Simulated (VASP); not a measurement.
SiO2: single point with PBE

Crystal: SiO2.

```
Si O
1.0
     4.28862    0.00000    0.00000
     0.00000    4.28862    0.00000
     0.00000    0.00000    2.41406
Si O
2 4
Direct
  0.50000 0.50000 0.50000
  0.00000 0.00000 0.00000
  0.69301 0.69301 0.00000
  0.19301 0.80699 0.50000
  0.30699 0.30699 0.00000
  0.80699 0.19301 0.50000
```

```yaml
Program: VASP 6.6.1
Task: single point
Functional: PBE
Potentials_or_basis: VASP PAW PBE potentials, release 64 (Si, O_h)
Cutoff: 1340 eV
k_mesh: 6 × 6 × 10
Occupations: gaussian, width 0.05 eV
Spin: no spin polarisation
```

- Pressure: 40.4 GPa
- Largest force: 0.121 eV/Å
- Band gap on the k mesh: 6.70 eV

Forces in eV/Å, atoms in the order of the input:
```
Si   0.000  0.000  0.000
Si   0.000  0.000  0.000
O    0.085  0.085  0.000
O    0.085 -0.085  0.000
O   -0.085 -0.085  0.000
O   -0.085  0.085  0.000
```

Stress tensor (GPa, compression positive):
```
12.96  0.00  0.00
 0.00 12.96  0.00
 0.00  0.00 95.17
```

Levels at points of the mesh, in eV from the valence-band top:
```tsv
k point	band 12	band 13	band 14	band 15	band 16	band 17	band 18	band 19	band 20	band 21
(0.00, 0.00, 0.00)	-2.20	-1.60	-0.94	-0.94	0.00	6.70	9.31	10.62	10.62	11.40
(0.50, 0.00, 0.00)	-3.07	-1.84	-1.84	-1.22	-1.22	9.08	9.08	10.87	10.87	11.71
(0.50, 0.50, 0.00)	-2.68	-2.36	-2.36	-2.27	-2.27	9.16	9.16	11.47	11.47	12.97
(0.00, 0.00, 0.50)	-4.69	-2.67	-2.67	-2.65	-2.65	9.69	9.69	12.35	12.35	12.94
(0.50, 0.00, 0.50)	-3.98	-2.41	-2.41	-1.66	-1.66	9.22	9.22	9.52	9.52	12.57
(0.50, 0.50, 0.50)	-4.61	-1.96	-1.96	-1.46	-1.46	7.57	7.57	11.12	11.12	11.59
```

Run time: 2.5 min on 1 thread of AMD EPYC 9R45 96-Core Processor (Zen 5), with other jobs on the host, peak memory 0.36 GiB.

Caveat: the stress differs along the axes, from 13 to 95 GPa. A k mesh can miss the band edges.
